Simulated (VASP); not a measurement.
# GaP (F-43m) in VASP: single point with PBE

Aim: the single point of GaP with PBE.

Everything below comes from runs of VASP 6.6.1. Logs are shortened: lines on timing, memory, paths and dates and some standing lists are left out, and cuts for length are marked.

## 1. The cell of the first run

It takes space group F-43m (No. 216, cubic). The conventional cell has a = 5.450 Å, b = 5.450 Å, c = 5.450 Å, α = 90.00°, β = 90.00°, γ = 90.00°. Within 3.1 Å of Ga (site symmetry -43m) lie 4 P at 2.36 Å. Within 3.1 Å of P (site symmetry -43m) lie 4 Ga at 2.36 Å.

## 2. Single point, PBE

Contents of INCAR:

```
SYSTEM = GaP
PREC = Accurate
ENCUT = 500
EDIFF = 1E-6
ISMEAR = 0
SIGMA = 0.05
LREAL = .FALSE.
LASPH = .TRUE.
NELM = 120
ALGO = Normal
ISIF = 2
LWAVE = .FALSE.
LCHARG = .FALSE.
GGA = PE
NBANDS = 46
GGA_COMPAT = .FALSE.
```

Contents of KPOINTS:

```
Automatic mesh
0
G
  6 6 6
  0 0 0
```

Contents of POSCAR:

```
GaP
1.0
    5.4505000000      0.0000000000      0.0000000000
    0.0000000000     -5.4505000000      0.0000000000
    0.0000000000      0.0000000000     -5.4505000000
Ga P
4 4
Direct
    0.0000000000      0.5000000000      0.5000000000
    0.5000000000      0.0000000000      0.5000000000
    0.5000000000      0.5000000000      0.0000000000
    0.0000000000      0.0000000000      0.0000000000
    0.7500000000      0.7500000000      0.7500000000
    0.2500000000      0.2500000000      0.7500000000
    0.2500000000      0.7500000000      0.2500000000
    0.7500000000      0.2500000000      0.2500000000
```

Potentials or basis: VASP PAW PBE potentials, release 64 (Ga_d, P).

Launch:

```
cat potpaw_PBE.64/Ga_d/POTCAR potpaw_PBE.64/P/POTCAR > POTCAR
mpirun -np 1 vasp_std > vasp.out
```

OUTCAR:

```text
SYSTEM = GaP
   PREC = Accurate
   ENCUT = 500
   EDIFF = 1E-6
   ISMEAR = 0
   LREAL = .FALSE.
   LASPH = .TRUE.
   NELM = 120
   ISIF = 2
   GGA = PE

 ion  position               nearest neighbor table
   1  0.000  0.500  0.500-   5 2.36   6 2.36   7 2.36   8 2.36
   2  0.500  0.000  0.500-   5 2.36   6 2.36   7 2.36   8 2.36
   3  0.500  0.500  0.000-   5 2.36   6 2.36   7 2.36   8 2.36
   4  0.000  0.000  0.000-   5 2.36   6 2.36   7 2.36   8 2.36
   5  0.750  0.750  0.750-   1 2.36   2 2.36   3 2.36   4 2.36
   6  0.250  0.250  0.750-   1 2.36   2 2.36   3 2.36   4 2.36
   7  0.250  0.750  0.250-   1 2.36   2 2.36   3 2.36   4 2.36
   8  0.750  0.250  0.250-   1 2.36   2 2.36   3 2.36   4 2.36

  LATTYP: Found a simple cubic cell.
 ALAT       =     5.4505000000

  Lattice vectors:

 A1 = (   5.4505000000,   0.0000000000,   0.0000000000)
 A2 = (   0.0000000000,  -5.4505000000,   0.0000000000)
 A3 = (   0.0000000000,   0.0000000000,  -5.4505000000)

Analysis of symmetry for initial positions (statically):
=====================================================================
 Subroutine PRICEL returns following result:

  LATTYP: Found a face centered cubic cell.
 ALAT       =     5.4505000000

  Lattice vectors:

 A1 = (   2.7252500000,   2.7252500000,   0.0000000000)
 A2 = (   2.7252500000,   0.0000000000,  -2.7252500000)
 A3 = (   0.0000000000,   2.7252500000,  -2.7252500000)

   4 primitive cells build up your supercell.

 Routine SETGRP: Setting up the symmetry group for a
 simple cubic supercell.

 Subroutine GETGRP returns: Found 24 space group operations
 (whereof 24 operations were pure point group operations)
 out of a pool of 48 trial point group operations.

The static configuration has the point symmetry T_d .

Analysis of symmetry for dynamics (positions and initial velocities):
=====================================================================
 Subroutine PRICEL returns following result:

  LATTYP: Found a face centered cubic cell.
 ALAT       =     5.4505000000

  Lattice vectors:

 A1 = (   2.7252500000,   2.7252500000,   0.0000000000)
 A2 = (   2.7252500000,   0.0000000000,  -2.7252500000)
 A3 = (   0.0000000000,   2.7252500000,  -2.7252500000)

   4 primitive cells build up your supercell.

 Routine SETGRP: Setting up the symmetry group for a
 simple cubic supercell.

 Subroutine GETGRP returns: Found 24 space group operations
 (whereof 24 operations were pure point group operations)
 out of a pool of 48 trial point group operations.

The dynamic configuration has the point symmetry T_d .

 Subroutine INISYM returns: Found 24 space group operations
 (whereof 24 operations are pure point group operations),
 and found     4 'primitive' translations

----------------------------------------------------------------------------------------

                                     Primitive cell

  volume of cell :      40.4808

  direct lattice vectors                    reciprocal lattice vectors
     2.725250000  2.725250000  0.000000000     0.183469406  0.183469406  0.183469406
     2.725250000  0.000000000 -2.725250000     0.183469406 -0.183469406 -0.183469406
     0.000000000  2.725250000 -2.725250000    -0.183469406  0.183469406 -0.183469406

  length of vectors
     3.854085511  3.854085511  3.854085511     0.317778334  0.317778334  0.317778334

  position of ions in fractional coordinates (direct lattice)
     0.000000000  1.000000000  0.000000000
     0.250000000  0.250000000  0.250000000

  ion indices of the primitive-cell ions
   primitive index   ion index
                 1           1
                 2           5

----------------------------------------------------------------------------------------

 KPOINTS: Automatic mesh

Automatic generation of k-mesh.
 Grid dimensions read from file:
 generate k-points for:    6    6    6

 Generating k-lattice:

  Cartesian coordinates                     Fractional coordinates (reciprocal lattice)
     0.030578234  0.000000000  0.000000000     0.166666667  0.000000000  0.000000000
     0.000000000 -0.030578234  0.000000000     0.000000000  0.166666667  0.000000000
     0.000000000  0.000000000 -0.030578234     0.000000000  0.000000000  0.166666667

  Length of vectors
     0.030578234  0.030578234  0.030578234

  Shift w.r.t. Gamma in fractional coordinates (k-lattice)
     0.000000000  0.000000000  0.000000000

 Subroutine IBZKPT returns following result:
 ===========================================

 Found     20 irreducible k-points:

 Following reciprocal coordinates:
            Coordinates               Weight
  0.000000  0.000000  0.000000      1.000000
  0.166667  0.000000  0.000000      6.000000
  0.333333  0.000000  0.000000      6.000000
  0.500000  0.000000  0.000000      3.000000
  0.166667  0.166667  0.000000     12.000000
  0.333333  0.166667  0.000000     24.000000
[... 12 lines left out ...]
  0.500000  0.500000  0.333333      6.000000
  0.500000  0.500000  0.500000      1.000000
   k-points           NKPTS =     20   k-points in BZ     NKDIM =     20   number of bands    NBANDS=     46
   number of dos      NEDOS =    301   number of ions     NIONS =      8
   total plane-waves  NPLWV =  64000
   dimension x,y,z NGX =    40 NGY =   40 NGZ =   40
   dimension x,y,z NGXF=    80 NGYF=   80 NGZF=   80
   ions per type =               4   4
   NGX,Y,Z   is equivalent  to a cutoff of  12.20, 12.20, 12.20 a.u.
   NGXF,Y,Z  is equivalent  to a cutoff of  24.40, 24.40, 24.40 a.u.
 SYSTEM =  GaP
   PREC   = accura    normal or accurate (medium, high low for compatibility)
   ISTART =      0    job   : 0-new  1-cont  2-samecut
   ICHARG =      2    charge: 1-file 2-atom 10-const
   ISPIN  =      1    spin polarized calculation?
   LNONCOLLINEAR =      F non collinear calculations
   LSORBIT =      F    spin-orbit coupling
   LASPH  =      T    aspherical Exc in radial PAW
   ENCUT  =  500.0 eV  36.75 Ry    6.06 a.u.   9.94  9.94  9.94*2*pi/ulx,y,z
   NELM   =    120;   NELMIN=  2; NELMDL= -5     # of ELM steps
   EDIFF  = 0.1E-05   stopping-criterion for ELM
   LREAL  =      F    real-space projection
   EDIFFG = 0.1E-04   stopping-criterion for IOM
   NSW    =      0    number of steps for IOM
   IBRION =     -1    ionic relax: 0-MD 1-quasi-New 2-CG
   NFREE  =      0    steps in history (QN), initial steepest desc. (CG)
   ISIF   =      2    stress and relaxation
   ISYM   =      2    0-nonsym 1-usesym 2-fastsym
   POTIM  = 0.5000    time-step for ionic-motion
   TEBEG  =    0.0;   TEEND  =   0.0 temperature during run
   PSTRESS=    0.0 pullay stress
   NELECT =      72.0000    total number of electrons
   NUPDOWN=      -1.0000    fix difference up-down
   EMIN   =  10.00;   EMAX   =-10.00  energy-range for DOS
   EFERMI =   0.00;   METHOD = LEGACY
   ISMEAR =     0;   SIGMA  =   0.05  broadening in eV -4-tet -1-fermi 0-gaus
   EFERMI_NEDOS =   21; number of points for ismear=-14 and -15
   IALGO  =     38    algorithm
   IMIX   =      4    mixing-type and parameters
     AMIX     =   0.40;   BMIX     =  1.00
     AMIX_MAG =   1.60;   BMIX_MAG =  1.00
  volume/ion in A,a.u.               =      20.24       136.59
  Fermi-wavevector in a.u.,A,eV,Ry     =   1.249538  2.361284 21.243377  1.561344
  Thomas-Fermi vector in A             =   2.383574
   LORBIT       =      0    0 simple, 1 ext, 2 COOP (PROOUT), +10 PAW based schemes
   GGA     = PE    functional components
   LHFCALC =     F    Hartree Fock is set to
   AEXX    =    0.0000 exact exchange contribution
   IVDW    =     0    specifies the selected vdW correction
   LEPSILON=     F    determine dielectric tensor
   LRPA    =     F    only Hartree local field effects (RPA)
 non-spin polarized calculation
 Gauss-broadening in eV      SIGMA  =   0.05
  energy-cutoff  :      500.00
  volume of cell :      161.92
 maximum number of plane-waves:      4224
 NGX is ok and might be reduce to    40

 number of electron      72.0000105 magnetization

 Free energy of the ion-electron system (eV)
  ---------------------------------------------------
  ext. energy  EPLUGINS =         0.00000000
  ---------------------------------------------------
  free energy    TOTEN  =       -36.47351977 eV

  energy without entropy =      -36.47351977  energy(sigma->0) =      -36.47351977

 E-fermi :   4.8987     XC(G=0):  -9.8335

 val. band max:        4.6512682193   @ k =   0.0000   0.0000   0.0000
 cond. band min:       6.2445723611   @ k =   0.1667   0.0000   0.0000
 fundamental gap:      1.5933041418
 Fermi energy:         4.8987496805

 k-point     1 :       0.0000    0.0000    0.0000
  band No.  band energies     occupation
      1     -10.0164      2.00000
      2     -10.0164      2.00000
      3     -10.0164      2.00000
      4      -9.8987      2.00000
      5      -9.8987      2.00000
      6      -9.8987      2.00000
[... 38 lines left out ...]
     45       8.5414      0.00000
     46       8.5414      0.00000

 k-point     2 :       0.1667    0.0000    0.0000
  band No.  band energies     occupation
      1     -10.0122      2.00000
      2     -10.0121      2.00000
      3     -10.0103      2.00000
      4      -9.9094      2.00000
      5      -9.8946      2.00000
      6      -9.8946      2.00000
[... 38 lines left out ...]
     45       8.9998      0.00000
     46       8.9998      0.00000

 k-point     3 :       0.3333    0.0000    0.0000
  band No.  band energies     occupation
      1     -10.0026      2.00000
      2     -10.0026      2.00000
      3      -9.9926      2.00000
      4      -9.9355      2.00000
      5      -9.8831      2.00000
      6      -9.8831      2.00000
[... 822 lines left out ...]
     45       9.5817      0.00000
     46       9.5817      0.00000

 k-point    20 :       0.5000    0.5000    0.5000
  band No.  band energies     occupation
      1      -9.9804      2.00000
      2      -9.9804      2.00000
      3      -9.9804      2.00000
      4      -9.9804      2.00000
      5      -9.8740      2.00000
      6      -9.8740      2.00000
[... 38 lines left out ...]
     45       9.3733      0.00000
     46       9.3733      0.00000

------------------------ aborting loop because EDIFF is reached ----------------------------------------

  FORCE on cell =-STRESS in cart. coord.  units (eV):
  Direction    XX          YY          ZZ          XY          YZ          ZX
  --------------------------------------------------------------------------------------
  -------------------------------------------------------------------------------------
  Total        2.5157293      2.5157293      2.5157293      0.0000000     -0.0000000     -0.0000000
  in kB       24.8923244     24.8923244     24.8923244      0.0000000     -0.0000000     -0.0000000
  external PRESSURE =      24.8923244 kB  Pullay stress =       0.0000000 kB

 VOLUME and BASIS-vectors are now :
 -----------------------------------------------------------------------------
  energy-cutoff  :      500.00
  volume of cell :      161.92
      direct lattice vectors                 reciprocal lattice vectors
     5.450500000  0.000000000  0.000000000     0.183469406  0.000000000  0.000000000
     0.000000000 -5.450500000  0.000000000     0.000000000 -0.183469406  0.000000000
     0.000000000  0.000000000 -5.450500000     0.000000000  0.000000000 -0.183469406

 POSITION                                       TOTAL-FORCE (eV/Angst)
 -----------------------------------------------------------------------------------
      0.00000     -2.72525     -2.72525        -0.000000     -0.000000      0.000000
      2.72525      0.00000     -2.72525        -0.000000      0.000000      0.000000
      2.72525     -2.72525      0.00000        -0.000000     -0.000000      0.000000
      0.00000      0.00000      0.00000        -0.000000      0.000000      0.000000
      4.08788     -4.08788     -4.08788         0.000000      0.000000     -0.000000
      1.36262     -1.36262     -4.08788         0.000000      0.000000     -0.000000
      1.36262     -4.08788     -1.36262         0.000000      0.000000     -0.000000
      4.08788     -1.36262     -1.36262         0.000000      0.000000     -0.000000
 -----------------------------------------------------------------------------------
    total drift:                               -0.000000      0.000000      0.000000

  FREE ENERGIE OF THE ION-ELECTRON SYSTEM (eV)
  ---------------------------------------------------
  free  energy   TOTEN  =       -36.4735197657 eV

  energy  without entropy=      -36.4735197657  energy(sigma->0) =      -36.47351977
```

Run time: 3.1 min. Hardware: 1 thread of Intel Xeon 8481C, shared host; peak memory 0.3 GiB.

What came out:

| Property | Result |
| --- | --- |
| Free energy | -36.4735 eV |
| Pressure | 2.5 GPa |
| Band gap on the k mesh | 1.59 eV |

A k mesh can miss the band edges.
